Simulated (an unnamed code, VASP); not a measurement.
Given: the input of a run of the unnamed code on SrO.

File input.yaml:

```yaml
crystal:
  lattice:
    - [0.0, 2.5663, 2.5663]
    - [2.5663, 0.0, 2.5663]
    - [2.5663, 2.5663, 0.0]
  atoms:
    - { symbol: Sr, position: [0.5, 0.5, 0.5] }
    - { symbol: O, position: [0.0, 0.0, 0.0] }
hamiltonian:
  xc: pbe0
  pseudopotentials: { kind: paw_fr }
magnetization:
  noncollinear: true
  spin_orbit: true
kpoints:
  mp_grid: { grid: [4, 4, 4] }
scf:
  occupations: { method: fermi_dirac, width: 0.05 }
output:
  forces: true
  stress: true
  eigenvalues: true
```

Potentials or basis: unnamed-code PAW.

Command:

```bash
$ dft run input.yaml --threads 2 --pin off --max-ram 5632MiB --backend cpu --events-out ev --progress --plain --runs-dir out
```

Set up the same calculation for VASP 6.6.1. Potentials there: VASP PAW PBE potentials, release 64 (Sr_sv, O).

As run (the cutoff follows the program's own potentials):

Contents of POSCAR:

```
SrO
1.0
    0.0000000000      2.5663000000      2.5663000000
    2.5663000000      0.0000000000      2.5663000000
    2.5663000000      2.5663000000      0.0000000000
Sr O
1 1
Direct
    0.5000000000      0.5000000000      0.5000000000
    0.0000000000      0.0000000000      0.0000000000
```

Contents of INCAR.step1:

```
PREC = Accurate
ENCUT = 520
EDIFF = 1E-5
ISMEAR = -1
SIGMA = 0.05
LREAL = False
LASPH = True
NELM = 200
ALGO = Normal
ISIF = 2
LWAVE = True
MAGMOM = 0 0 0 0 0 0
LORBIT = 11
LSORBIT = True
GGA_COMPAT = False
LORBMOM = True
NBANDS = 28
GGA = PE
```

INCAR.step2

```
PREC = Accurate
ENCUT = 520
EDIFF = 1E-6
ISMEAR = -1
SIGMA = 0.05
LREAL = False
LASPH = True
NELM = 200
ALGO = Normal
ISIF = 2
LWAVE = False
LCHARG = True
MAGMOM = 0 0 0 0 0 0
LORBIT = 11
LSORBIT = True
GGA_COMPAT = False
LORBMOM = True
GGA = PE
LHFCALC = True
AEXX = 0.25
PRECFOCK = Normal
LVHAR = True
NBANDS = 28
ISTART = 1
```

The input KPOINTS:

```
Automatic mesh
0
Gamma
  4 4 4
```

Potentials or basis: VASP PAW PBE potentials, release 64 (Sr_sv, O).

Run with:

```sh
$ cat potpaw_PBE.64/Sr_sv/POTCAR potpaw_PBE.64/O/POTCAR > POTCAR
$ cp INCAR.step1 INCAR
$ mpirun -np 1 vasp_ncl > vasp.out
$ cp INCAR.step2 INCAR
$ mpirun -np 1 vasp_ncl > vasp.out
```

Both were run:

|  | VASP | unnamed code | unnamed code less VASP |
| --- | --- | --- | --- |
| pressure (GPa) | 1.6 | 1.1 | -0.44 |

With one functional, cell and mesh, what is left measures potentials, basis and numerics.

The k mesh is coarse, so the values compare programs but aren't converged.

Time and hardware:

|  | unnamed code | VASP |
| --- | --- | --- |
| wall time | 16 s | not given |
| run on | 2 threads | 1 core |
| processor | Arm Neoverse V1 | Intel Xeon Platinum 8488C (Sapphire Rapids) |
| launch command | `dft run input.yaml --threads 2 --pin off --max-ram 5632MiB --backend cpu --events-out ev --progress --plain --runs-dir out` | `mpirun -np 1 vasp_ncl > vasp.out` |

Each time is that of a single run on a shared host, so it is rough. A time includes anything else that the run computed. The unnamed code was a development build. These times show the scale of the cost.
